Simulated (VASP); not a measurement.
# Te2Au (C2/m) in VASP: further runs, part 2 of 2

VASP 6.6.1. Earlier steps stand in the parts before.

## (3) Single point, LDA, non-collinear spin, zero start, spin-orbit coupling

Input file INCAR:

```
PREC = Accurate
ENCUT = 520
EDIFF = 1E-6
ISMEAR = -1
SIGMA = 0.1
LREAL = F
LASPH = T
NELM = 150
ALGO = Normal
ISIF = 2
LWAVE = F
LCHARG = T
LNONCOLLINEAR = T
MAGMOM = 0 0 0 0 0 0 0 0 0
LORBIT = 11
LSORBIT = T
GGA_COMPAT = F
LORBMOM = T
LMAXMIX = 4
LVHAR = T
NBANDS = 36
```

Input file KPOINTS:

```
Automatic mesh
0
Gamma
  7 7 5
```

Input file POSCAR:

```
Te2Au
1.0
    3.5973500000     -2.2073000000      0.0000000000
    3.5973500000      2.2073000000      0.0000000000
   -0.0033630000      0.0000000000      5.0702990000
Te Au
2 1
Direct
    0.6893500000      0.6893500000      0.2883300000
    0.3106500000      0.3106500000      0.7116700000
    0.0000000000      0.0000000000      0.0000000000
```

Potentials or basis: VASP PAW LDA potentials, release 64 (Te, Au).

Launch:

```bash
$ cat potpaw_LDA.64/Te/POTCAR potpaw_LDA.64/Au/POTCAR > POTCAR
$ mpirun -np 1 vasp_ncl > vasp.out
```

OUTCAR:

```text
PREC = Accurate
   ENCUT = 520
   EDIFF = 1E-6
   ISMEAR = -1
   LREAL = F
   LASPH = T
   NELM = 150
   ISIF = 2
   LNONCOLLINEAR = T
   LORBIT = 11
   LSORBIT = T

 ion  position               nearest neighbor table
   1  0.689  0.689  0.288-   3 2.67   3 2.98   3 2.98   2 3.20   2 3.20   2 3.47
   2  0.311  0.311  0.712-   3 2.67   3 2.98   3 2.98   1 3.20   1 3.20   1 3.47
   3  0.000  0.000  0.000-   1 2.67   2 2.67   1 2.98   1 2.98   2 2.98   2 2.98

  LATTYP: Found a base centered monoclinic cell.
 ALAT       =     7.1947000000
 B/A-ratio  =     0.6135905597
 C/A-ratio  =     0.7047271068
 COS(beta)  =    -0.0006632743

  Lattice vectors:

 A1 = (   3.5973500000,  -2.2073000000,   0.0000000000)
 A2 = (   3.5973500000,   2.2073000000,   0.0000000000)
 A3 = (  -0.0033630000,   0.0000000000,   5.0702990000)

Analysis of symmetry for initial positions (statically):
=====================================================================
 Subroutine PRICEL returns:
 Original cell was already a primitive cell.

 Routine SETGRP: Setting up the symmetry group for a
 base centered monoclinic supercell.

 Subroutine GETGRP returns: Found  4 space group operations
 (whereof  4 operations were pure point group operations)
 out of a pool of  4 trial point group operations.

The static configuration has the point symmetry C_2h.

Analysis of symmetry for dynamics (positions and initial velocities):
=====================================================================
 Subroutine PRICEL returns:
 Original cell was already a primitive cell.

 Routine SETGRP: Setting up the symmetry group for a
 base centered monoclinic supercell.

 Subroutine GETGRP returns: Found  4 space group operations
 (whereof  4 operations were pure point group operations)
 out of a pool of  4 trial point group operations.

The dynamic configuration has the point symmetry C_2h.

Analysis of structural, dynamic, and magnetic symmetry:
=====================================================================
 Subroutine PRICEL returns:
 Original cell was already a primitive cell.

 Routine SETGRP: Setting up the symmetry group for a
 base centered monoclinic supercell.

 Subroutine GETGRP returns: Found  4 space group operations
 (whereof  4 operations were pure point group operations)
 out of a pool of  4 trial point group operations.

The overall configuration has the point symmetry C_2h.

 Subroutine INISYM returns: Found  4 space group operations
 (whereof  4 operations are pure point group operations),
 and found     1 'primitive' translations

----------------------------------------------------------------------------------------

                                     Primitive cell

  volume of cell :      80.5207

  direct lattice vectors                    reciprocal lattice vectors
     3.597350000 -2.207300000  0.000000000     0.138991202 -0.226521089  0.000092189
     3.597350000  2.207300000  0.000000000     0.138991202  0.226521089  0.000092189
    -0.003363000  0.000000000  5.070299000     0.000000000  0.000000000  0.197227027
[... 1060 lines left out ...]

  FORCE on cell =-STRESS in cart. coord.  units (eV):
  Direction    XX          YY          ZZ          XY          YZ          ZX
  --------------------------------------------------------------------------------------
  -------------------------------------------------------------------------------------
  Total       -1.3413755     -2.9246108     -1.6294012      0.0000000      0.0000000     -0.3898810
  in kB      -26.6902922    -58.1930382    -32.4213418      0.0000000      0.0000000     -7.7577375
  external PRESSURE =     -39.1015574 kB  Pullay stress =       0.0000000 kB

 VOLUME and BASIS-vectors are now :
 -----------------------------------------------------------------------------
  energy-cutoff  :      520.00
  volume of cell :       80.52
      direct lattice vectors                 reciprocal lattice vectors
     3.597350000 -2.207300000  0.000000000     0.138991202 -0.226521089  0.000092189
     3.597350000  2.207300000  0.000000000     0.138991202  0.226521089  0.000092189
    -0.003363000  0.000000000  5.070299000     0.000000000  0.000000000  0.197227027

 POSITION                                       TOTAL-FORCE (eV/Angst)
 -----------------------------------------------------------------------------------
      4.95870      0.00000      1.46192        -0.082769     -0.000000     -0.046829
      2.23264      0.00000      3.60838         0.082769     -0.000000      0.046829
      0.00000      0.00000      0.00000        -0.000000      0.000000      0.000000
 -----------------------------------------------------------------------------------
    total drift:                               -0.000000      0.000000      0.000000

  FREE ENERGIE OF THE ION-ELECTRON SYSTEM (eV)
  ---------------------------------------------------
  free  energy   TOTEN  =       -12.7898692896 eV

  energy  without entropy=      -12.7409675697  energy(sigma->0) =      -12.76541843

 orbital moment (x)

 # of ion     p       d       tot
 ----------------------------------------
  1         0.000   0.000   0.000
  2         0.000   0.000   0.000
  3         0.000   0.000   0.000
 ----------------------------------------
            0.000   0.000   0.000

 orbital moment (y)

 # of ion     p       d       tot
 ----------------------------------------
  1        -0.000   0.000  -0.000
  2        -0.000   0.000  -0.000
  3        -0.000   0.000   0.000
 ----------------------------------------
           -0.000   0.000   0.000

 orbital moment (z)

 # of ion     p       d       tot
 ----------------------------------------
  1         0.000  -0.000  -0.000
  2         0.000  -0.000  -0.000
  3         0.000   0.000   0.000
 ----------------------------------------
            0.000  -0.000   0.000

 Spin-Orbit-Coupling matrix elements

 Ion:    1  E_soc:     -0.2379900
 l=   1
     0.0000000    -0.0410621    -0.0385551
    -0.0410621     0.0000000    -0.0386589
    -0.0385551    -0.0386589     0.0000000
 l=   2
     0.0000000    -0.0000599     0.0000000    -0.0000493    -0.0001848
    -0.0000599     0.0000000    -0.0001161    -0.0000668    -0.0000495
     0.0000000    -0.0001161     0.0000000    -0.0001379     0.0000000
    -0.0000493    -0.0000668    -0.0001379     0.0000000    -0.0000546
    -0.0001848    -0.0000495     0.0000000    -0.0000546     0.0000000
 l=   3
     0.0000000     0.0000000     0.0000000     0.0000000     0.0000000     0.0000000     0.0000000
     0.0000000     0.0000000     0.0000000     0.0000000     0.0000000     0.0000000     0.0000000
     0.0000000     0.0000000     0.0000000     0.0000000     0.0000000     0.0000000     0.0000000
     0.0000000     0.0000000     0.0000000     0.0000000     0.0000000     0.0000000     0.0000000
[... 29 lines left out ...]
 l=   2
     0.0000000    -0.0130066     0.0000000    -0.0138235    -0.0524279
    -0.0130066     0.0000000    -0.0373911    -0.0134278    -0.0126090
     0.0000000    -0.0373911     0.0000000    -0.0395557     0.0000000
    -0.0138235    -0.0134278    -0.0395557     0.0000000    -0.0137276
    -0.0524279    -0.0126090     0.0000000    -0.0137276     0.0000000
 l=   3
     0.0000000     0.0000000     0.0000000     0.0000000     0.0000000     0.0000000     0.0000000
     0.0000000     0.0000000     0.0000000     0.0000000     0.0000000     0.0000000     0.0000000
     0.0000000     0.0000000     0.0000000     0.0000000     0.0000000     0.0000000     0.0000000
     0.0000000     0.0000000     0.0000000     0.0000000     0.0000000     0.0000000     0.0000000
     0.0000000     0.0000000     0.0000000     0.0000000     0.0000000     0.0000000     0.0000000
     0.0000000     0.0000000     0.0000000     0.0000000     0.0000000     0.0000000     0.0000000
     0.0000000     0.0000000     0.0000000     0.0000000     0.0000000     0.0000000     0.0000000

 total charge

# of ion       s       p       d       tot
------------------------------------------
    1        1.425   1.813   0.056   3.293
    2        1.425   1.813   0.056   3.293
    3        0.619   0.385   8.675   9.679
--------------------------------------------------
tot          3.468   4.010   8.787  16.266

 magnetization (x)

# of ion       s       p       d       tot
------------------------------------------
    1        0.000   0.000   0.000   0.000
    2        0.000   0.000   0.000   0.000
    3        0.000   0.000   0.000   0.000
--------------------------------------------------
tot          0.000   0.000   0.000   0.000

 magnetization (y)

# of ion       s       p       d       tot
------------------------------------------
    1        0.000   0.000   0.000   0.000
    2        0.000   0.000   0.000   0.000
    3       -0.000  -0.000   0.000   0.000
--------------------------------------------------
tot          0.000   0.000   0.000   0.000

 magnetization (z)

# of ion       s       p       d       tot
------------------------------------------
    1        0.000   0.000   0.000   0.000
    2        0.000   0.000   0.000   0.000
    3        0.000   0.000   0.000   0.000
--------------------------------------------------
tot          0.000   0.000   0.000   0.000
```

OSZICAR:

```text
N       E                     dE             d eps       ncg     rms          rms(c)
DAV:   1     0.115730121783E+03    0.11573E+03   -0.94555E+03  5184   0.110E+03
DAV:   2    -0.655413065211E+01   -0.12228E+03   -0.11462E+03  6188   0.208E+02
DAV:   3    -0.132963431317E+02   -0.67422E+01   -0.65981E+01  6128   0.462E+01
DAV:   4    -0.134070038032E+02   -0.11066E+00   -0.11051E+00  6132   0.657E+00
DAV:   5    -0.134098585880E+02   -0.28548E-02   -0.28547E-02  5924   0.105E+00    0.136E+01
DAV:   6    -0.128658205253E+02    0.54404E+00   -0.30224E+00  5504   0.187E+01    0.105E+01
DAV:   7    -0.128023580198E+02    0.63463E-01   -0.31457E-01  5416   0.592E+00    0.498E+00
DAV:   8    -0.127942772153E+02    0.80808E-02   -0.50498E-02  5604   0.162E+00    0.196E+00
DAV:   9    -0.127903645261E+02    0.39127E-02   -0.10836E-02  5588   0.106E+00    0.635E-01
DAV:  10    -0.127899278541E+02    0.43667E-03   -0.18453E-03  5740   0.363E-01    0.263E-01
DAV:  11    -0.127898753069E+02    0.52547E-04   -0.38426E-04  5560   0.118E-01    0.634E-02
DAV:  12    -0.127898695457E+02    0.57613E-05   -0.37216E-05  5884   0.526E-02    0.395E-02
DAV:  13    -0.127898692896E+02    0.25602E-06   -0.82754E-06  5844   0.230E-02
   1 F= -.12789869E+02 E0= -.12765418E+02  d E =-.489017E-01  mag=     0.0000     0.0000     0.0000
```

Run time: 5.5 min. Hardware: 1 thread of Intel Xeon Platinum 8488C (Sapphire Rapids), shared host; peak memory 0.46 GiB.

Results:

```yaml
Free_energy: -12.7899 eV
Pressure: -3.9 GPa
Largest_force: 0.095 eV/Å
Net_moment: 0.00 μB per cell
Valence_electrons_inside_the_program's_atomic_spheres: Te 3.29; Au 9.68
```

Forces on the atoms (eV/Å):
```
Te  -0.083  0.000 -0.047
Te   0.083  0.000  0.047
Au   0.000  0.000  0.000
```

Stress tensor (GPa, compression positive):
```
-2.67  0.00 -0.78
 0.00 -5.82  0.00
-0.78  0.00 -3.24
```

Moments on the atoms (μB; x, y, z):
```
Te  0.00 0.00 0.00
Te  0.00 0.00 0.00
Au  0.00 0.00 0.00
```
